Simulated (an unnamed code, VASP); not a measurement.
# One calculation of SnO2, two programs

File POSCAR:

```
SnO2
1.0
    4.7604949051      0.0000000000      0.0000000000
    0.0000000000      4.7604949051      0.0000000000
    0.0000000000      0.0000000000      3.2001628086
Sn O
2 4
Direct
    0.0000000000      0.0000000000      0.0000000000
    0.5000000000      0.5000000000      0.5000000000
    0.3058809152      0.3058809152      0.0000000000
    0.1941190848      0.8058809152      0.5000000000
    0.6941190848      0.6941190848      0.0000000000
    0.8058809152      0.1941190848      0.5000000000
```

The input INCAR.step1:

```
SYSTEM = SnO2
PREC = Accurate ; ENCUT = 520
EDIFF = 1E-5 ; ISMEAR = 0
SIGMA = 0.01 ; LREAL = .False.
LASPH = .True. ; NELM = 80
ALGO = Normal ; ISIF = 2
LWAVE = .True. ; LCHARG = .False.
NBANDS = 35 ; GGA = PE
KPAR = 4
```

File INCAR.step2:

```
SYSTEM = SnO2
PREC = Accurate ; ENCUT = 520
EDIFF = 1E-7 ; ISMEAR = 0
SIGMA = 0.01 ; LREAL = .False.
LASPH = .True. ; NELM = 80
ALGO = Normal ; ISIF = 2
LWAVE = .False. ; LCHARG = .False.
GGA = PE ; LHFCALC = .True.
HFSCREEN = 0.2079 ; PRECFOCK = Fast
NBANDS = 35 ; ISTART = 1
KPAR = 4
```

The input KPOINTS:

```
Automatic mesh
0
Gamma
  4 4 4
  0 0 0
```

Input for the unnamed code:

```yaml
crystal:
  lattice:
    - [4.7604949051, 0.0, 0.0]
    - [0.0, 4.7604949051, 0.0]
    - [0.0, 0.0, 3.2001628086]
  atoms:
    - { symbol: Sn, position: [0.0, 0.0, 0.0] }
    - { symbol: Sn, position: [0.5, 0.5, 0.5] }
    - { symbol: O, position: [0.3058809152, 0.3058809152, 0.0] }
    - { symbol: O, position: [0.1941190848, 0.8058809152, 0.5] }
    - { symbol: O, position: [0.6941190848, 0.6941190848, 0.0] }
    - { symbol: O, position: [0.8058809152, 0.1941190848, 0.5] }
kpoints:
  mp_grid: { grid: [4, 4, 4] }
  band_path:
    path:
      - [0.0, 0.0, 0.0]
      - [0.0, 0.5, 0.0]
      - [0.5, 0.5, 0.0]
      - [0.0, 0.0, 0.5]
      - [0.0, 0.5, 0.5]
      - [0.5, 0.5, 0.5]
    npoints: 1
hamiltonian:
  xc: hse06
scf:
  occupations: { method: fixed }
  n_extra_bands: 5
output:
  forces: true
  stress: true
  eigenvalues: true
```

Alike in both runs: task single point; functional HSE06; k mesh 4 × 4 × 4; no spin polarisation.

```csv
,VASP,unnamed code
version,VASP 6.6.1,unnamed code
potentials or method,"VASP PAW PBE potentials, release 64 (Sn_d, O)","plane waves, PAW"
plane-wave cutoff (eV),520,420
occupations,"gaussian, width 0.01 eV",fixed
valence electrons in the cell,52,52
```

```tsv
	VASP	unnamed code	unnamed code less VASP
gap on the k mesh at the Fermi level (eV)	2.83	2.84	+0.010
pressure (GPa)	-0.7	-1.4	-0.71
traceless stress, the component that is largest in VASP (GPa)	-0.39	-0.59	-0.202
rms of the force components (eV/Å)	0.019	0.029	+0.0093
```

Atom by atom the forces differ by 0.009 eV/Å (rms over components). The unnamed code's warnings: stress exchange threshold loose, stress scf threshold loose.

The k mesh is coarse, so the values compare programs but aren't converged.

Time and hardware:

|  | unnamed code | VASP |
| --- | --- | --- |
| wall time | 39 s | not given |
| run on | 4 threads | 4 cores (one MPI rank each) |
| processor | Arm Neoverse V1 | Intel Xeon Platinum 8259CL (Skylake/Cascade Lake) |
| launch command | `dft run input.yaml --threads 4 --pin off --max-ram 5529MiB --backend cpu --events-out ev --progress --plain --runs-dir out` | `mpirun -np 4 vasp_std > vasp.out` |

Each run was timed once on a host shared with other jobs, which can slow it. A run may also have computed things that aren't shown. The unnamed code was a development build. These times show the scale of the cost.
